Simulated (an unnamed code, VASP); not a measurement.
**CrCN in VASP and in the unnamed code**

```xyz
3
Lattice="3.4966 0.0000 0.0000 -1.7483 3.0281 0.0000 0.0000 0.0000 3.6331" Properties=species:S:1:pos:R:3 pbc="T T T"
Cr    0.0000    2.0187    1.8166
C     1.7483    1.0094    1.8166
N     0.0000    0.0000    0.0000
```

Change from the starting cell: species swapped into the EuZnGe type (P-6m2, No. 187).

Alike in both runs: task relaxation of cell and atoms; functional PBE; k mesh 6 × 6 × 6; occupations gaussian, width 0.1 eV; collinear spin.

|  | VASP | unnamed code |
| --- | --- | --- |
| version | VASP 6.6.1 | unnamed code |
| potentials or method | VASP PAW PBE potentials, release 64 (Cr_pv, C, N), cutoff 600 eV | scalar-relativistic, plane waves, PAW |
| valence electrons in the cell | 21 | 23 |

The unnamed code gave:

```
gap on the k mesh at the Fermi level, each at its own relaxed structure (eV) : none
net moment per atom (μB)                                                     : 0.22
size of the moment on the site where the two differ most (μB)                : 0.49
relaxed volume (Å³/atom)                                                     : 8.70
relaxed cell length with the largest relative difference (Å)                 : 2.898
```

Task: Which values does VASP return?

Result: gap on the k mesh at the Fermi level, each at its own relaxed structure (eV): none; net moment per atom (μB): 0.23; size of the moment on the site where the two differ most (μB): 0.63; relaxed volume (Å³/atom): 8.71; relaxed cell length with the largest relative difference (Å): 2.904.

Site moments also hang on the region over which each program counts them. A gap of «none» marks a metal or a gap that the smearing closes. VASP's potentials hold 21 valence electrons a cell and the unnamed code's 23, so a difference there can come from the potentials and not from the codes.

Noted on VASP's run: the volume moved by over 15 %.

Time and hardware:

- unnamed code: 108 s of wall time on 1 thread of an Intel Xeon at 2.5 GHz (Skylake/Cascade Lake), started by `dft run input.yaml --threads 1 --pin off --max-ram 2560MiB --backend cpu --events-out ev --progress --plain --runs-dir out`.

Each time is that of a single run on a shared host, so it is rough. The unnamed code's time covers its whole relaxation, of 9 steps. The unnamed code was a development build.
